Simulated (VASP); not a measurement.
A run of VASP 6.6.1 is set up as follows.

INCAR

```
PREC = Accurate ; ENCUT = 520
EDIFF = 1E-6 ; ISMEAR = -1
SIGMA = 0.02 ; LREAL = F
LASPH = T ; NELM = 100
ALGO = Normal ; ISIF = 2
LWAVE = F ; LCHARG = F
GGA = PE ; NBANDS = 52
```

The input KPOINTS:

```
Automatic mesh
0
Gamma
  4 7 4
```

The input POSCAR:

```
Na2S
1.0
    6.7070000000      0.0000000000      0.0000000000
    0.0000000000      4.1200000000      0.0000000000
    0.0000000000      0.0000000000      8.0250000000
Na S
8 4
Direct
    0.1507297010      0.2500000000      0.5705802351
    0.3492702990      0.7500000000      0.0705802351
    0.6507297010      0.2500000000      0.9294197649
    0.8492702990      0.7500000000      0.4294197649
    0.0277967055      0.2500000000      0.1776538228
    0.4722032945      0.7500000000      0.6776538228
    0.5277967055      0.2500000000      0.3223461772
    0.9722032945      0.7500000000      0.8223461772
    0.2506748667      0.2500000000      0.8849191999
    0.2493251333      0.7500000000      0.3849191999
    0.7506748667      0.2500000000      0.6150808001
    0.7493251333      0.7500000000      0.1150808001
```

Potentials or basis: VASP PAW PBE potentials, release 64 (Na_pv, S).

Command:

```bash
$ cat potpaw_PBE.64/Na_pv/POTCAR potpaw_PBE.64/S/POTCAR > POTCAR
$ mpirun -np 1 vasp_std > vasp.out
```

Q: Estimate the largest force.

A: 0.014 eV/Å.

Q: Estimate the band gap on the k mesh.

A: 2.70 eV.

Q: Predict the pressure.

A: 6.6 GPa.

Stress tensor (GPa, compression positive):
```
6.41 0.00 0.00
0.00 6.53 0.00
0.00 0.00 6.89
```

Caveat: the cell stands under pressure. A k mesh can miss the band edges.

Timing: the PBE single point behind this (12 atoms in its input) took 4.3 min of wall time on one MPI rank of Intel Xeon Platinum 8488C (Sapphire Rapids). The host was shared with other jobs, which can slow a run.
